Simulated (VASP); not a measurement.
# C (P-1) in VASP: a series of runs, part 3 of 3

VASP 6.6.1.

## 5. Single point, PBEsol (the part above a cut slid along it)

The input, INCAR:

```
  PREC = Accurate
  ENCUT = 520
  EDIFF = 1E-7
  ISMEAR = 0
  SIGMA = 0.05
  LREAL = False
  LASPH = True
  NELM = 80
  ALGO = Fast
  ISIF = 2
  LWAVE = False
  LCHARG = False
  GGA = PS
  NBANDS = 31
```

The input, KPOINTS:

```
regular mesh
0
Gamma
  11 7 3
```

The input, POSCAR:

```
C
1.0
   -2.1294220588     -1.2294315772      0.0088643343
    1.3950280734      0.0000000000     -3.6324024213
    4.9809447868     -9.0158315659      1.7925629858
C
10
Direct
    0.8110906011      0.1332942720      0.0666694635
    0.3444239344      0.2332942720      0.2666694635
   -0.1222427322      0.3332942720      0.4666694635
    0.4110906011      0.4332942720      0.6666694635
   -0.0555760656      0.5332942720      0.8666694635
    0.4555760656     -0.4332942720      0.9333305365
    0.3222427322      0.1667057280      0.1333305365
    0.8555760656      0.2667057280      0.3333305365
    0.3889093989      0.3667057280      0.5333305365
   -0.0777572678      0.4667057280      0.7333305365
```

Potentials or basis: VASP PAW PBE potentials, release 64 (C).

Command:

```console
$ cat potpaw_PBE.64/C/POTCAR > POTCAR
$ mpirun -np 1 vasp_std > vasp.out
```

OUTCAR:

```text
PREC = Accurate
   ENCUT = 520
   EDIFF = 1E-7
   ISMEAR = 0
   LREAL = False
   LASPH = True
   NELM = 80
   ISIF = 2
   GGA = PS

 ion  position               nearest neighbor table
   1  0.811  0.133  0.067-   7 1.42   7 1.42
   2  0.344  0.233  0.267-   8 1.42   8 1.42   7 1.42
   3  0.878  0.333  0.467-   9 1.42   9 1.42   8 1.42
   4  0.411  0.433  0.667-  10 1.42  10 1.42   9 1.42
   5  0.944  0.533  0.867-   6 1.42   6 1.42  10 1.42
   6  0.456  0.567  0.933-   5 1.42   5 1.42
   7  0.322  0.167  0.133-   1 1.42   1 1.42   2 1.42
   8  0.856  0.267  0.333-   2 1.42   2 1.42   3 1.42
   9  0.389  0.367  0.533-   3 1.42   3 1.42   4 1.42
  10  0.922  0.467  0.733-   4 1.42   4 1.42   5 1.42

  LATTYP: Found a triclinic cell.
 ALAT       =     2.4588653652
 B/A-ratio  =     2.1207350769
 C/A-ratio  =     4.8029394921
 COS(alpha) =     0.0001761190
 COS(beta)  =     0.3300062274
 COS(gamma) =     0.7057259565

  Lattice vectors:

 A1 = (   2.1294220588,   1.2294315772,  -0.0088643343)
[... 204 lines left out ...]
  band No.  band energies     occupation
      1     -15.5385      2.00000
      2     -14.7829      2.00000
      3     -14.1462      2.00000
      4     -12.1094      2.00000
      5     -11.2653      2.00000
      6      -7.6836      2.00000
[... 805 lines left out ...]
     30      12.6940      0.00000
     31      14.3429      0.00000

 [... further k-points ...]

------------------------ aborting loop because EDIFF is reached ----------------------------------------

  FORCE on cell =-STRESS in cart. coord.  units (eV):
  Direction    XX          YY          ZZ          XY          YZ          ZX
  --------------------------------------------------------------------------------------
  -------------------------------------------------------------------------------------
  Total       -1.1580771      1.0619295     -2.6531090      0.8447006     -3.8048558     -1.0695595
  in kB      -19.5426238     17.9201264    -44.7713797     14.2543747    -64.2071786    -18.0488840
  external PRESSURE =     -15.4646257 kB  Pullay stress =       0.0000000 kB

 VOLUME and BASIS-vectors are now :
 -----------------------------------------------------------------------------
  energy-cutoff  :      520.00
  volume of cell :       94.94
      direct lattice vectors                 reciprocal lattice vectors
    -2.129422059 -1.229431577  0.008864334    -0.344932845 -0.216902406 -0.132471832
     1.395028073  0.000000000 -3.632402421     0.022370298 -0.040669201 -0.266708556
     4.980944787 -9.015831566  1.792562986     0.047036297 -0.081338402  0.018064341

 POSITION                                       TOTAL-FORCE (eV/Angst)
 -----------------------------------------------------------------------------------
     -1.20913     -1.59826     -0.35748        -0.438390     -0.814995      1.378825
      0.92029     -2.82769     -0.36634         0.118730     -0.420324     -0.075554
      0.92029     -5.28656     -0.36634        -0.040184      0.058925      0.006207
      3.04972     -6.51599     -0.37521        -0.010802      0.017063      0.007366
      3.04972     -8.97485     -0.37521         0.576661     -0.948338     -0.240288
      4.46932     -8.97485     -0.38141         0.438390      0.814995     -1.378825
      0.21048     -1.59826     -0.36368        -0.576661      0.948338      0.240288
      0.21048     -4.05712     -0.36368         0.010802     -0.017063     -0.007366
      2.33990     -5.28656     -0.37255         0.040184     -0.058925     -0.006207
      2.33990     -7.74542     -0.37255        -0.118730      0.420324      0.075554
 -----------------------------------------------------------------------------------
    total drift:                                0.000000     -0.000000     -0.000001

  FREE ENERGIE OF THE ION-ELECTRON SYSTEM (eV)
  ---------------------------------------------------
  free  energy   TOTEN  =       -90.9027504952 eV

  energy  without entropy=      -90.9010264611  energy(sigma->0) =      -90.90188848
```

OSZICAR:

```text
N       E                     dE             d eps       ncg     rms          rms(c)
DAV:   1     0.133420981778E+03    0.13342E+03   -0.20229E+04  7192   0.119E+03
DAV:   2    -0.848669969642E+02   -0.21829E+03   -0.21064E+03  9278   0.250E+02
DAV:   3    -0.962420711488E+02   -0.11375E+02   -0.11285E+02  9193   0.558E+01
DAV:   4    -0.964036830922E+02   -0.16161E+00   -0.16138E+00  9691   0.743E+00
DAV:   5    -0.964072328054E+02   -0.35497E-02   -0.35489E-02  9252   0.104E+00    0.139E+01
RMM:   6    -0.921430066239E+02    0.42642E+01   -0.40076E+00  7495   0.869E+00    0.800E+00
RMM:   7    -0.908627318575E+02    0.12803E+01   -0.46733E+00  7901   0.989E+00    0.232E+00
RMM:   8    -0.909044088663E+02   -0.41677E-01   -0.45371E-01  8634   0.380E+00    0.131E+00
RMM:   9    -0.909025060799E+02    0.19028E-02   -0.43098E-02  8715   0.122E+00    0.172E-01
RMM:  10    -0.909024785387E+02    0.27541E-04   -0.85904E-03  9366   0.493E-01    0.715E-02
RMM:  11    -0.909026746190E+02   -0.19608E-03   -0.15377E-03  9037   0.215E-01    0.303E-02
RMM:  12    -0.909027389330E+02   -0.64314E-04   -0.37913E-04  9155   0.100E-01    0.163E-02
RMM:  13    -0.909027489453E+02   -0.10012E-04   -0.87086E-05  9515   0.461E-02    0.378E-03
RMM:  14    -0.909027501411E+02   -0.11958E-05   -0.17010E-05  9603   0.189E-02    0.224E-03
RMM:  15    -0.909027504787E+02   -0.33762E-06   -0.26169E-06  9127   0.755E-03    0.603E-04
RMM:  16    -0.909027504952E+02   -0.16445E-07   -0.49197E-07  7180   0.316E-03
   1 F= -.90902750E+02 E0= -.90901888E+02  d E =-.172403E-02
```

stdout:

```text
POSCAR found type information on POSCAR C
 POSCAR found :  1 types and      10 ions
 scaLAPACK will be used
 -----------------------------------------------------------------------------
|                                                                             |
|                                                                             |
|     You enforced a specific xc type in the INCAR file but a different       |
|     I HOPE YOU KNOW WHAT YOU ARE DOING!                                     |
|                                                                             |
 -----------------------------------------------------------------------------

 LDA part: xc-table for (Slater+PW92), standard interpolation
 POSCAR, INCAR and KPOINTS ok, starting setup
 FFT: planning ... GRIDC
 FFT: planning ... GRID_SOFT
 FFT: planning ... GRID
 WAVECAR not read
 entering main loop
```

Run time: 4.1 min. Hardware: 1 thread of Oxide Virtual Turin-like, shared host; peak memory 0.31 GiB.

What came out:

```yaml
Free_energy: -90.9028 eV
Pressure: -1.5 GPa
Largest_force: 1.661 eV/Å
Band_gap_on_the_k_mesh: zero (bands 20 and 21 overlap by 0.32 eV)
```

Forces on the atoms (eV/Å):
```
C   -0.438 -0.815  1.379
C    0.119 -0.420 -0.076
C   -0.040  0.059  0.006
C   -0.011  0.017  0.007
C    0.577 -0.948 -0.240
C    0.438  0.815 -1.379
C   -0.577  0.948  0.240
C    0.011 -0.017 -0.007
C    0.040 -0.059 -0.006
C   -0.119  0.420  0.076
```

Caveat: the cell differs from its parent crystal (the part above a cut slid along it); the stress differs along the axes, from -4 to 2 GPa; the PAW data sets were made with another functional, which shifts forces and pressure a little.

## 6. Summary

```csv
cell,gap on the mesh (eV),pressure (GPa),largest force (eV/Å)
"a = 2.459, b = 3.891, c = 10.514 Å, angles 87.3, 85.5, 108.3°, 10 atoms",-,-1.2,5.95
"a = 2.459, b = 3.891, c = 10.471 Å, angles 88.0, 93.4, 108.3°, 10 atoms",none,-2.3,1.26
"a = 2.459, b = 3.891, c = 10.521 Å, angles 96.5, 86.7, 108.3°, 10 atoms",none,-2.7,5.84
"a = 2.459, b = 3.891, c = 10.455 Å, angles 89.4, 88.9, 108.3°, 10 atoms",none,-1.5,1.66
```

Alike in all rows: task single point; level PBEsol; potentials or basis VASP PAW PBE potentials, release 64 (C); no spin polarisation; k mesh 11 × 7 × 3; cutoff (eV) 520; smearing gaussian 0.05 eV.

Caveats: the PAW data sets were made with another functional, which shifts forces and pressure a little; this functional lacks dispersion, which binds layers or chains, so the pressure and a relaxed spacing across them are unreliable (at least some runs); the stress differs along the axes, from -7 to 9 GPa (at least some runs); the stress differs along the axes, from -7 to 2 GPa (at least some runs); the stress differs along the axes, from -17 to 11 GPa (at least some runs); the stress differs along the axes, from -4 to 2 GPa (at least some runs).

Total energies depend on the potentials used, so only differences within one code and one set of settings carry meaning.
